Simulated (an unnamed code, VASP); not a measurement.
# Two plane-wave programs on MgS

File POSCAR:

```
MgS
1.0
    0.0000000000      2.6015179373      2.6015179373
    2.6015179373      0.0000000000      2.6015179373
    2.6015179373      2.6015179373      0.0000000000
Mg S
1 1
Direct
    0.0000000000      0.0000000000      0.0000000000
    0.5000000000      0.5000000000      0.5000000000
```

File INCAR.step1:

```
SYSTEM = MgS
PREC     = Accurate       ! precision mode
ENCUT    = 920            ! plane-wave cutoff, eV
ISMEAR   = -1             ! smearing method
SIGMA    = 0.5            ! smearing width, eV
LREAL    = .False.        ! projectors in reciprocal space
LASPH    = .True.         ! aspherical terms in the spheres
NELM     = 120            ! most SCF steps
NBANDS   = 15             ! bands
GGA      = PE             ! functional
ALGO     = Normal         ! electronic algorithm
EDIFF    = 1E-5           ! SCF threshold, eV
LWAVE    = .True.         ! write WAVECAR
LCHARG   = .False.        ! write CHGCAR
GGA_COMPAT= .False.
```

Contents of INCAR.step2:

```
SYSTEM = MgS
PREC     = Accurate       ! precision mode
ENCUT    = 920            ! plane-wave cutoff, eV
EDIFF    = 1E-6           ! SCF threshold, eV
ISMEAR   = -1             ! smearing method
SIGMA    = 0.5            ! smearing width, eV
LREAL    = .False.        ! projectors in reciprocal space
LASPH    = .True.         ! aspherical terms in the spheres
NELM     = 120            ! most SCF steps
ALGO     = Normal         ! electronic algorithm
ISIF     = 2              ! what is computed and relaxed
LWAVE    = .False.        ! write WAVECAR
LCHARG   = .False.        ! write CHGCAR
METAGGA  = R2SCAN         ! meta-GGA
LMIXTAU  = .True.       
NBANDS   = 15             ! bands
ISTART   = 1            
GGA_COMPAT= .False.
```

Contents of KPOINTS:

```
regular mesh
0
Gamma
  6 6 6
  0 0 0
```

Input for the unnamed code:

```yaml
crystal:
  lattice:
    - [0.0, 2.6015179373, 2.6015179373]
    - [2.6015179373, 0.0, 2.6015179373]
    - [2.6015179373, 2.6015179373, 0.0]
  atoms:
    - { symbol: Mg, position: [0.0, 0.0, 0.0] }
    - { symbol: S, position: [0.5, 0.5, 0.5] }
kpoints:
  mp_grid: { grid: [6, 6, 6] }
hamiltonian:
  xc: r2scan
scf:
  occupations: { method: fermi_dirac, width: 0.5 }
  n_extra_bands: 4
output:
  forces: true
  stress: true
  eigenvalues: true
```

Alike in both runs: task single point; functional r2SCAN; k mesh 6 × 6 × 6; occupations fermi-dirac, width 0.5 eV; no spin polarisation.

|  | VASP | unnamed code |
| --- | --- | --- |
| version | VASP 6.6.1 | unnamed code |
| potentials or method | VASP PAW PBE potentials, release 64 (Mg_sv, S) | plane waves |
| plane-wave cutoff (eV) | 920 | 500 |
| valence electrons in the cell | 16 | 16 |

|  | VASP | unnamed code | unnamed code less VASP |
| --- | --- | --- | --- |
| pressure (GPa) | 0.2 | 0.1 | -0.09 |

VASP's potentials were made for PBE, not for r2SCAN.

Cost of the runs:

|  | unnamed code | VASP |
| --- | --- | --- |
| wall time | 7.7 s | not given |
| run on | 4 threads | 1 core |
| processor | Intel Xeon at 2.5 GHz (Skylake/Cascade Lake) | Intel Xeon Platinum 8259CL (Skylake/Cascade Lake) |
| launch command | `dft run input.yaml --threads 4 --pin off --max-ram 3686MiB --backend cpu --events-out ev --progress --plain --runs-dir out` | `mpirun -np 1 vasp_std > vasp.out` |

Each run was timed once on a host shared with other jobs, which can slow it. A run may also have computed things that aren't shown. The unnamed code was a development build. These times show the scale of the cost.
